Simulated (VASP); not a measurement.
Write the native input for VASP 6.6.1 that does the following.

| Quantity | Value |
| --- | --- |
| Task | single point |
| Functional | PBEsol |
| Dispersion | D4 |
| Potentials or basis | VASP PAW PBE potentials, release 64 (Se, W_sv) |
| Cutoff | 400 eV |
| k mesh | 12 × 12 × 1 |
| Occupations | gaussian, width 0.03 eV |
| Spin | no spin polarisation |
| Dipole correction | yes |
| Further INCAR settings | ALGO = Normal; EDIFF = 1e-06; NBANDS = 20; NELMDL = -8 |

The structure of WSe2 lies in POSCAR:

```
WSe2
1.0
    3.2499138598      0.0000000000      0.0000000000
   -1.6249569299      2.8145079627      0.0000000000
    0.0000000000      0.0000000000     30.5199999966
Se W
2 1
Direct
    0.6666666667      0.3333333333      0.2294236844
    0.6666666667      0.3333333333      0.3393836551
    0.3333333333      0.6666666667      0.2844036698
```

One way to write it, as run:

INCAR

```
SYSTEM = WSe2
  ALGO = Normal
  DIPOL = 0.5 0.5 0.284
  EDIFF = 1E-6
  ENCUT = 400
  GGA = PS
  GGA_COMPAT = .False.
  IDIPOL = 3
  ISIF = 2
  ISMEAR = 0
  IVDW = 13
  LASPH = .True.
  LCHARG = .False.
  LDIPOL = .True.
  LREAL = .False.
  LWAVE = .False.
  NBANDS = 20
  NELM = 120
  NELMDL = -8
  PREC = Accurate
  SIGMA = 0.03
```

KPOINTS

```
k-points
0
Gamma
  12 12 1
  0 0 0
```

Potentials or basis: VASP PAW PBE potentials, release 64 (Se, W_sv).

Launch:

```bash
$ cat potpaw_PBE.64/Se/POTCAR potpaw_PBE.64/W_sv/POTCAR > POTCAR
$ mpirun -np 1 vasp_std > vasp.out
```

Results of the run:

```yaml
Largest_force: 0.062 eV/Å
Band_gap_on_the_k_mesh: 1.66 eV (least direct gap 1.77 eV)
Dispersion_energy_per_atom: -0.194 eV
```

Caveat: the PAW data sets were made with another functional, which shifts forces and pressure a little; spin-orbit coupling is left out, which moves the levels of the heavy elements.

It took 3 min on 1 thread of Intel(R) Xeon(R) Processor (Emerald Rapids), on a shared host, peak memory 0.36 GiB.
